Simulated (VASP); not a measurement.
Crystal: Ti2H3.

```
Ti H
1.0
     3.38538    0.00000    0.00000
    -1.69269    2.93182    0.00000
     0.00000    0.00000    4.08753
Ti H
2 3
Direct
  0.33333 0.66667 0.13800
  0.66667 0.33333 0.86200
  0.00000 0.00000 0.00000
  0.33333 0.66667 0.62500
  0.66667 0.33333 0.37500
```

```yaml
Program: VASP 6.6.1
Task: relaxation of cell and atoms
Functional: PBE
Potentials_or_basis: VASP PAW PBE potentials, release 64 (Ti_sv, H)
Cutoff: 600 eV
k_mesh: 6 × 6 × 4
Occupations: gaussian, width 0.1 eV
Spin: no spin polarisation
```

At the start: pressure 18.1 GPa; volume 8.11 Å³/atom.

Task: How do energy, volume and symmetry change on relaxing?

Result: Over 22 steps the energy falls by 795.4 meV/atom and the volume is 8.04 Å³/atom (-0.9 %); space group P-3m1 (No. 164, to 0.1 Å) before and after.

The path:
| step | energy change (eV) | largest force (eV/Å) | pressure (GPa) | volume (Å³) |
| --- | --- | --- | --- | --- |
| 1 | 0.0000 | 6.1451 | 18.10 | 40.57 |
| 2 | -2.3617 | 1.3401 | -8.40 | 46.19 |
| 3 | -2.3789 | 1.3339 | -9.37 | 46.65 |
| 4 | -3.0605 | 0.5152 | -6.98 | 43.86 |
| 5 | -3.3437 | 0.3510 | -1.70 | 41.47 |
| 6 | -3.3647 | 0.4983 | 0.75 | 40.70 |
| 7 | -3.3652 | 0.5302 | 1.24 | 40.57 |
| 8 | -3.4578 | 0.5203 | -0.03 | 40.89 |
| 9 | -3.5844 | 0.8979 | -1.58 | 41.60 |
| 10 | -3.6357 | 0.8975 | -1.41 | 41.59 |
| 11 | -3.7090 | 0.8429 | -0.82 | 41.52 |
| 12 | -3.6659 | 0.6443 | 1.88 | 41.14 |
| 13 | -3.7273 | 0.7795 | -0.27 | 41.44 |
| 14 | -3.7892 | 0.7126 | -1.05 | 41.39 |
| 15 | -3.9228 | 0.4306 | -2.47 | 41.21 |
| 16 | -3.7142 | 2.0173 | 0.13 | 40.83 |
| 17 | -3.9429 | 0.3069 | -2.59 | 41.15 |
| 18 | -3.9484 | 0.5063 | -2.60 | 41.09 |
| 19 | -3.9718 | 0.2259 | 0.59 | 40.02 |
| 20 | -3.9718 | 0.2391 | 0.45 | 40.06 |
| 21 | -3.9771 | 0.0462 | -0.20 | 40.22 |
| 22 | -3.9771 | 0.0341 | -0.23 | 40.22 |

Final structure:
```
Ti H
1.0
     3.00928    0.00000    0.00000
    -1.50464    2.60611    0.00000
     0.00000    0.00000    5.12789
Ti H
2 3
Direct
  0.33333 0.66667 0.23635
  0.66667 0.33333 0.76365
  0.00000 0.00000 0.00000
  0.33333 0.66667 0.61419
  0.66667 0.33333 0.38581
```

Caveat: the k points lie up to 0.40 Å⁻¹ apart in the final cell, too coarse for converged energies and pressures of a metal; a cell axis changed by over 15 % at a fixed basis, so the end point is rough.

Cost: the PBE cell relaxation behind this (5 atoms in its input) took 10 min on one MPI rank of Intel Xeon 8259CL. The command was `mpirun -np 1 vasp_std > vasp.out`. The host was shared, so the time is rough.
